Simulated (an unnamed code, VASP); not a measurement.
**Co: VASP beside the unnamed code**

File INCAR:

```
SYSTEM = Co
  ALGO = Fast
  EDIFF = 1E-7
  EDIFFG = -0.04
  ENCUT = 600
  GGA = PE
  IBRION = 2
  ISIF = 3
  ISMEAR = 0
  LASPH = .TRUE.
  LCHARG = .FALSE.
  LREAL = .FALSE.
  LWAVE = .FALSE.
  NELM = 60
  NSW = 90
  PREC = Accurate
  SIGMA = 0.1
```

KPOINTS

```
k-points
0
G
  6 6 6
  0 0 0
```

The input POSCAR:

```
Co
1.0
    0.0000000000      2.3137151500      2.3137151500
    2.3137151500      0.0000000000      2.3137151500
    2.3137151500      2.3137151500      0.0000000000
Co
2
Direct
    0.5000000000      0.5000000000      0.5000000000
    0.7500000000      0.7500000000      0.7500000000
```

Input for the unnamed code:

```yaml
crystal:
  lattice:
    - [0.0, 2.31371515, 2.31371515]
    - [2.31371515, 0.0, 2.31371515]
    - [2.31371515, 2.31371515, 0.0]
  atoms:
    - { symbol: Co, position: [0.5, 0.5, 0.5] }
    - { symbol: Co, position: [0.75, 0.75, 0.75] }
basis:
  ecutwfc: 420
kpoints:
  mp_grid: { grid: [6, 6, 6] }
hamiltonian:
  xc: pbe
scf:
  occupations: { method: gaussian, width: 0.1 }
  lower_state_search: "off"
output:
  forces: true
  stress: true
  eigenvalues: true
relax:
  adjacent_minimum: "off"
  f_tol: 0.04
  max_steps: 70
  cell: { stress_tol: 0.4 }
```

Alike in both runs: task relaxation of cell and atoms; functional PBE; k mesh 6 × 6 × 6; occupations gaussian, width 0.1 eV; no spin polarisation.

|  | VASP | unnamed code |
| --- | --- | --- |
| version | VASP 6.6.1 | unnamed code |
| potentials or method | VASP PAW PBE potentials, release 64 (Co), cutoff 600 eV | scalar-relativistic, plane waves, PAW |
| valence electrons in the cell | 18 | 34 |

```tsv
	VASP	unnamed code	unnamed code less VASP
gap on the k mesh at the Fermi level, each at its own relaxed structure (eV)	none	none	-
relaxed volume (Å³/atom)	14.75	14.83	+0.078
relaxed cell length with the largest relative difference (Å)	3.469	3.475	+0.0061
```

A gap of «none» marks a metal or a gap that the smearing closes. VASP's potentials hold 18 valence electrons a cell and the unnamed code's 34, so a difference there can come from the potentials and not from the codes.

The k mesh is coarse, so the values compare programs but aren't converged. Noted on VASP's run: the volume moved by over 15 %.
